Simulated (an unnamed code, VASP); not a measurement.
# Two plane-wave programs on TiGa2Se4

The input POSCAR:

```
TiGa2Se4
1.0
    0.0000000000      5.6035743200      0.0000000000
    5.6035743200      0.0000000000      0.0000000000
    2.8017866600      2.8017866600     -5.2347506800
Se Ga Ti
4 2 1
Direct
    0.3900000000      0.3800000000      0.7400000000
    0.6200000000      0.1300000000      0.2600000000
    0.8700000000      0.8800000000      0.7400000000
    0.1200000000      0.6100000000      0.2600000000
    0.7500000000      0.2500000000      0.5000000000
    0.5000000000      0.5000000000      0.0000000000
    0.0000000000      0.0000000000      0.0000000000
```

Contents of INCAR.step1:

```
PREC = Accurate
ENCUT = 520
ISMEAR = 0
SIGMA = 0.005
LREAL = False
LASPH = True
NELM = 60
NBANDS = 40
GGA = PE
ALGO = Normal
EDIFF = 1E-4
LWAVE = True
LCHARG = False
```

File INCAR.step2:

```
PREC = Accurate
ENCUT = 520
EDIFF = 1E-6
ISMEAR = 0
SIGMA = 0.005
LREAL = False
LASPH = True
NELM = 60
ALGO = Normal
ISIF = 2
LWAVE = False
LCHARG = False
METAGGA = R2SCAN
LMIXTAU = True
NBANDS = 40
ISTART = 1
```

The input KPOINTS:

```
regular mesh
0
Gamma
  4 4 4
```

Input for the unnamed code:

```yaml
crystal:
  lattice:
    - [0.0, 5.60357432, 0.0]
    - [5.60357432, 0.0, 0.0]
    - [2.80178666, 2.80178666, -5.23475068]
  atoms:
    - { symbol: Se, position: [0.39, 0.38, 0.74] }
    - { symbol: Se, position: [0.62, 0.13, 0.26] }
    - { symbol: Se, position: [0.87, 0.88, 0.74] }
    - { symbol: Se, position: [0.12, 0.61, 0.26] }
    - { symbol: Ga, position: [0.75, 0.25, 0.5] }
    - { symbol: Ga, position: [0.5, 0.5, 0.0] }
    - { symbol: Ti, position: [0.0, 0.0, 0.0] }
  symmetry: { tolerance: 0.0003 }
kpoints:
  mp_grid: { grid: [4, 4, 4], shift: [0, 0, 0] }
magnetization:
  spin_polarized: false
scf:
  occupations: { method: gaussian, width: 0.005 }
hamiltonian:
  pseudopotentials: { kind: paw }
  xc: r2scan
basis:
  ecutwfc: 500
output:
  forces: true
  stress: true
  eigenvalues: true
```

Alike in both runs: task single point; functional r2SCAN; k mesh 4 × 4 × 4; occupations gaussian, width 0.005 eV; no spin polarisation.

```csv
,VASP,unnamed code
version,VASP 6.6.1,unnamed code
potentials or method,"VASP PAW PBE potentials, release 64 (Se, Ga_d, Ti_sv)",PAW plane waves
plane-wave cutoff (eV),520,500
valence electrons in the cell,62,102
```

|  | VASP | unnamed code | unnamed code less VASP |
| --- | --- | --- | --- |
| gap on the k mesh at the Fermi level (eV) | none | none | - |
| pressure (GPa) | 8.5 | 8.3 | -0.15 |
| traceless stress, the component that is largest in VASP (GPa) | -0.46 | -0.45 | +0.013 |
| rms of the force components (eV/Å) | 0.490 | 0.483 | -0.0066 |

VASP's potentials were made for PBE, not for r2SCAN. Atom by atom the forces differ by 0.007 eV/Å (rms over components). A gap of «none» marks a metal or a gap that the smearing closes. The functional is the same, so the differences come from potentials, cutoffs and numerics. VASP's potentials hold 62 valence electrons a cell and the unnamed code's 102, so a difference there can come from the potentials and not from the codes. The unnamed code's warnings: structure snapped to symmetry.
